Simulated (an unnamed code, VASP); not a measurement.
**Sn: VASP beside the unnamed code**

Contents of INCAR:

```
SYSTEM = Sn
ALGO = Fast
EDIFF = 1E-7
ENCUT = 520
GGA = PS
ISIF = 2
ISMEAR = 0
LASPH = .True.
LCHARG = .False.
LREAL = .False.
LWAVE = .False.
NBANDS = 13
NELM = 60
PREC = Accurate
SIGMA = 0.15
```

KPOINTS

```
k-points
0
Gamma
  18 18 18
  0 0 0
```

Contents of POSCAR:

```
Sn
1.0
   -1.9230715965      1.9230715965      1.8378122646
    1.9230715965     -1.9230715965      1.8378122646
    1.9230715965      1.9230715965     -1.8378122646
Sn
1
Direct
    0.0000000000      0.0000000000      0.0000000000
```

Input for the unnamed code:

```yaml
crystal:
  lattice:
    - [-1.9230715965, 1.9230715965, 1.8378122646]
    - [1.9230715965, -1.9230715965, 1.8378122646]
    - [1.9230715965, 1.9230715965, -1.8378122646]
  atoms:
    - { symbol: Sn, position: [0.0, 0.0, 0.0] }
basis:
  ecutwfc: 420
kpoints:
  mp_grid: { grid: [18, 18, 18] }
hamiltonian:
  xc: pbesol
scf:
  occupations: { method: gaussian, width: 0.15 }
output:
  forces: true
  stress: true
  eigenvalues: true
```

Change from the starting cell: strain +0.015 along x and y, -0.030 along z, atoms carried along.

Alike in both runs: task single point; functional PBEsol; k mesh 18 × 18 × 18; occupations gaussian, width 0.15 eV; no spin polarisation.

|  | VASP | unnamed code |
| --- | --- | --- |
| version | VASP 6.6.1 | unnamed code |
| potentials or method | VASP PAW PBE potentials, release 64 (Sn_d) | scalar-relativistic, plane waves, PAW |
| plane-wave cutoff (eV) | 520 | 420 |
| valence electrons in the cell | 14 | 14 |

```csv
,VASP,unnamed code,unnamed code less VASP
gap on the k mesh at the Fermi level (eV),none,none,-
pressure (GPa),-2.0,-1.9,+0.05
"traceless stress, the component that is largest in VASP (GPa)",-0.56,-0.57,-0.005
```

VASP's potentials were made for PBE, not for PBEsol. A gap of «none» marks a metal or a gap that the smearing closes.

Time and hardware:

|  | VASP | unnamed code |
| --- | --- | --- |
| wall time | not given | 14 s |
| run on | 1 core | 1 thread |
| processor | Intel Xeon 6975P-C (Granite Rapids) | Intel Xeon at 2.5 GHz (Skylake/Cascade Lake) |
| launch command | `mpirun -np 1 vasp_std > vasp.out` | `dft run input.yaml --threads 1 --pin off --max-ram 2560MiB --backend cpu --events-out ev --progress --plain --runs-dir out` |

Each run was timed once on a shared host, so it is rough. A run may also have computed things that aren't shown. The unnamed code was a development build. These times show the scale of the cost.
